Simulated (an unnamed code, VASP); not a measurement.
**Al2GaP3 in VASP and in the unnamed code**

```
CELL_PARAMETERS angstrom
4.83178 0.00000 0.00000
-2.41589 4.18445 0.00000
0.00000 0.00000 5.30315
ATOMIC_POSITIONS crystal
Al 0.33333 0.66667 0.91747
Al 0.66667 0.33333 0.08253
Ga 0.00000 0.00000 0.00000
P 0.50000 0.00000 0.50000
P 0.00000 0.50000 0.50000
P 0.50000 0.50000 0.50000
```

Alike in both runs: task relaxation of cell and atoms; functional PBE; k mesh 12 × 12 × 8; occupations gaussian, width 0.1 eV; no spin polarisation.

```csv
,VASP,unnamed code
version,VASP 6.6.1,unnamed code
potentials or method,"VASP PAW PBE potentials, release 64 (Al, Ga_d, P)","scalar-relativistic, plane waves, PAW"
plane-wave cutoff (eV),600,420
valence electrons in the cell,34,34
```

|  | VASP | unnamed code | unnamed code less VASP |
| --- | --- | --- | --- |
| gap on the k mesh at the Fermi level, each at its own relaxed structure (eV) | none | none | - |
| relaxed volume (Å³/atom) | 16.85 | 16.85 | +0.008 |
| relaxed length of the cell vector where the two differ most in proportion (Å) | 4.942 | 4.945 | +0.0021 |

A gap of «none» marks a metal or a gap that the smearing closes.

Run times:

- unnamed code: 8.7 min of wall time on 1 thread of an Intel Xeon at 2.5 GHz (Skylake/Cascade Lake), started by `dft run input.yaml --threads 1 --pin off --max-ram 2560MiB --backend cpu --events-out ev --progress --plain --runs-dir out`.

Each run was timed once on a host shared with other jobs, which can slow it. The unnamed code's time covers its whole relaxation, of 11 steps. The unnamed code was a development build.
